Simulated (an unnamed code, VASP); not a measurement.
# One calculation of Mg, two programs

File POSCAR:

```
Mg
1.0
    3.1792646675      0.0000000000      0.0000000000
   -1.5896323337      2.7533239674      0.0000000000
    0.0000000000      0.0000000000      5.1568903974
Mg
2
Direct
    0.3333333333      0.6666666667      0.2500000000
    0.6666666667      0.3333333333      0.7500000000
```

INCAR.step1

```
ALGO = Normal ; EDIFF = 1E-4
ENCUT = 520 ; GGA = PE
ISMEAR = 0 ; LASPH = T
LCHARG = F ; LREAL = F
LWAVE = T ; NBANDS = 9
NELM = 80 ; PREC = Accurate
SIGMA = 0.1
```

The input INCAR.step2:

```
ALGO = Normal ; EDIFF = 1E-6
ENCUT = 520 ; ISIF = 2
ISMEAR = 0 ; ISTART = 1
LASPH = T ; LCHARG = F
LMIXTAU = T ; LREAL = F
LWAVE = F ; METAGGA = R2SCAN
NBANDS = 9 ; NELM = 80
PREC = Accurate ; SIGMA = 0.1
```

Contents of KPOINTS:

```
k-points
0
Gamma
  11 11 6
```

Input for the unnamed code:

```yaml
crystal:
  lattice:
    - [3.1792646675, 0.0, 0.0]
    - [-1.5896323337, 2.7533239674, 0.0]
    - [0.0, 0.0, 5.1568903974]
  atoms:
    - { symbol: Mg, position: [0.3333333333, 0.6666666667, 0.25] }
    - { symbol: Mg, position: [0.6666666667, 0.3333333333, 0.75] }
hamiltonian:
  xc: r2scan
  pseudopotentials:
    kind: paw
    paw:
      Mg: "pseudopotentials/Mg.paw"
basis:
  ecutwfc: 500
  fft_grid_basis: typed
kpoints:
  mp_grid: { grid: [11, 11, 6], shift: [0, 0, 0] }
magnetization:
  spin_polarized: false
scf:
  occupations: { method: gaussian, width: 0.1 }
  lower_state_search: "off"
output:
  stress: true
```

Alike in both runs: task single point; functional r2SCAN; k mesh 11 × 11 × 6; occupations gaussian, width 0.1 eV; no spin polarisation.

|  | VASP | unnamed code |
| --- | --- | --- |
| version | VASP 6.6.1 | unnamed code |
| potentials or method | VASP PAW PBE potentials, release 64 (Mg) | plane waves (500 eV) with PAW, scalar-relativistic |
| plane-wave cutoff (eV) | 520 | 500 |
| valence electrons in the cell | 4 | 20 |

VASP gave:

- pressure (GPa): -0.3
- traceless stress, the component that is largest in VASP (GPa): -0.07

Question: Estimate the unnamed code's values.

Answer: Pressure (GPa): 0.0; traceless stress, the component that is largest in VASP (GPa): -0.07.

VASP's potentials were made for PBE, not for r2SCAN. VASP's potentials hold 4 valence electrons a cell and the unnamed code's 20, so a difference there can come from the potentials and not from the codes.

Run times:

|  | unnamed code | VASP |
| --- | --- | --- |
| wall time | 2.2 s | not given |
| run on | 2 threads | 1 core |
| processor | Arm Neoverse V2 | Intel Xeon 8481C |
| launch command | `dft run input.yaml --threads 2 --pin off --max-ram 5120MiB --backend cpu --events-out ev --progress --plain --runs-dir out` | `mpirun -np 1 vasp_std > vasp.out` |

Each run was timed once on a host shared with other jobs, which can slow it. A run may also have computed things that aren't shown. The unnamed code was a development build. These times show the scale of the cost.
